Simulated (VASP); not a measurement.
A run of VASP 6.6.1 is set up as follows.

The input INCAR:

```
PREC = Accurate ; ENCUT = 520
EDIFF = 1E-7 ; ISMEAR = -1
SIGMA = 0.01 ; LREAL = False
LASPH = True ; NELM = 150
ALGO = Normal ; ISIF = 2
LWAVE = False ; LCHARG = False
ISPIN = 2 ; MAGMOM = 0.551 0.551
LORBIT = 11 ; GGA = PS
NBANDS = 17
```

KPOINTS

```
Automatic mesh
0
Gamma
  1 1 1
```

File POSCAR:

```
O
1.0
   12.0000000000      0.0000000000      0.0000000000
    0.0000000000     12.3000000000      0.0000000000
    0.0000000000      0.0000000000     12.6000000000
O
2
Direct
    0.5000000000      0.5000000000      0.4519808754
    0.5000000000      0.5000000000      0.5480191246
```

Potentials or basis: VASP PAW PBE potentials, release 64 (O).

The run is started by

```bash
$ cat potpaw_PBE.64/O/POTCAR > POTCAR
$ mpirun -np 1 vasp_gam > vasp.out
```

Problem. Estimate the gap between the frontier levels.

Solution. 2.26 eV.

Problem. What does it give for the net moment?

Solution. 2.00 μB per cell.

Forces on the atoms (eV/Å):
```
O    0.000  0.000 -1.375
O    0.000  0.000  1.375
```

Caveat: the standard files for N, O and F lose accuracy on very short bonds; the PAW data sets were made with another functional, which shifts forces and pressure a little.

Cost: the PBEsol single point behind this (2 atoms in its input) took 11 min of wall time on one MPI rank of Intel Xeon 8259CL. The host was shared, so the time is rough.
